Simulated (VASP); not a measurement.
Set up this calculation in VASP 6.6.1, as the native input.

```
Task                   : single point
Functional             : PBE
Dispersion             : D3(BJ)
Potentials or basis    : VASP PAW PBE potentials, release 64 (Mo_sv, S)
Cutoff                 : 520 eV
k mesh                 : 12 × 12 × 4
Occupations            : gaussian, width 0.05 eV
Spin                   : no spin polarisation
Dipole correction      : no
Further INCAR settings : ALGO = Fast; EDIFF = 1e-06; NBANDS = 35
```

The structure of MoS2 lies in POSCAR:

```
MoS2
1.0
    3.2753000000      0.0000000000      0.0000000000
   -1.6376500000      2.8364930050      0.0000000000
    0.0000000000      0.0000000000     11.0072000000
Mo S
2 4
Direct
    0.6666666667      0.3333333333      0.2501439769
    0.3333333333      0.6666666667      0.7498560231
    0.3333333333      0.6666666667      0.3795985159
    0.6666666667      0.3333333333      0.8793132861
    0.3333333333      0.6666666667      0.1206867139
    0.6666666667      0.3333333333      0.6204014841
```

The input as run:

INCAR

```
SYSTEM = MoS2
  PREC = Accurate
  ENCUT = 520
  EDIFF = 1E-6
  ISMEAR = 0
  SIGMA = 0.05
  LREAL = .FALSE.
  LASPH = .TRUE.
  NELM = 60
  ALGO = Fast
  ISIF = 2
  LWAVE = .FALSE.
  LCHARG = .FALSE.
  GGA = PE
  IVDW = 12
  NBANDS = 35
```

KPOINTS

```
Automatic mesh
0
G
  12 12 4
  0 0 0
```

Potentials or basis: VASP PAW PBE potentials, release 64 (Mo_sv, S).

The run is started by

```sh
$ cat potpaw_PBE.64/Mo_sv/POTCAR potpaw_PBE.64/S/POTCAR > POTCAR
$ mpirun -np 1 vasp_std > vasp.out
```

It gave:

```json
{
  "Pressure": "4.4 GPa",
  "Largest force": "1.761 eV/Å",
  "Band gap on the k mesh": "zero (bands 26 and 27 overlap by 0.47 eV)",
  "Dispersion energy per atom": "-0.445 eV"
}
```

Caveat: the stress differs along the axes, from -4 to 21 GPa; forces of over 1 eV/Å act on the atoms, so gaps and moduli don't describe the material at rest.

Run time: 4.9 min on 1 thread of Oxide Virtual Turin-like Processor, on a shared host, peak memory 0.31 GiB.
